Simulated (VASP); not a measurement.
## Ga2SbP: single point with PBE

Ga2SbP:

```
P Ga Sb
1.0
     4.09262    0.00000    0.00000
     0.00000    4.09262    0.00000
     0.00000    0.00000    5.71992
P Ga Sb
1 2 1
Direct
  0.00000 0.00000 0.00000
  0.00000 0.50000 0.77635
  0.50000 0.00000 0.22365
  0.50000 0.50000 0.50000
```

This cell differs from its parent crystal: uniaxial z strain -1.4%.

```yaml
Program: VASP 6.6.1
Task: single point
Functional: PBE
Potentials_or_basis: VASP PAW PBE potentials, release 64 (P, Ga_d, Sb)
Cutoff: 500 eV
k_mesh: 6 × 6 × 4
Occupations: fermi-dirac, width 0.02 eV
Spin: no spin polarisation
Dipole_correction: no
Further_INCAR_settings: ALGO = Normal; EDIFF = 1e-06; NBANDS = 26
```

```
Pressure               : 3.2 GPa
Largest force          : 0.070 eV/Å
Band gap on the k mesh : 0.20 eV
```

Forces in eV/Å, atoms in the order of the input:
```
P    0.000  0.000  0.000
Ga   0.000  0.000  0.070
Ga   0.000  0.000 -0.070
Sb   0.000  0.000  0.000
```

Stress tensor (GPa, compression positive):
```
2.94 0.00 0.00
0.00 2.94 0.00
0.00 0.00 3.74
```

Levels at points of the mesh, in eV from the valence-band top:
```
           k point  band 14  band 15  band 16  band 17  band 18  band 19  band 20  band 21  band 22  band 23
(0.00, 0.00, 0.00)    -3.09    -3.09    -0.17     0.00     0.00     0.20     0.89     1.76     3.17     3.17
(0.50, 0.00, 0.00)    -5.62    -3.53    -3.40    -2.21    -0.73     1.60     3.03     4.59     4.65     4.99
(0.50, 0.50, 0.00)    -7.07    -3.11    -2.80    -2.80    -2.47     0.92     1.18     1.18     1.59     8.45
(0.00, 0.00, 0.50)    -3.84    -2.62    -2.62    -1.22    -1.22     0.93     1.57     2.84     3.63     5.77
(0.50, 0.00, 0.50)    -6.53    -2.17    -1.35    -1.22    -0.57     0.32     1.27     3.75     3.82     4.17
(0.50, 0.50, 0.50)    -6.90    -3.67    -3.67    -3.56    -3.46     4.06     4.06     4.22     4.62     5.04
```

It took 55 s on 1 thread of Intel Xeon 8481C, with other jobs on the host, peak memory 0.23 GiB.

Caveat: the cell differs from its parent crystal (uniaxial z strain -1.4%); the cell stands under pressure; semilocal functionals underestimate gaps, and a narrow one can read as zero; spin-orbit coupling is left out, which moves the levels of the heavy elements. A k mesh can miss the band edges.
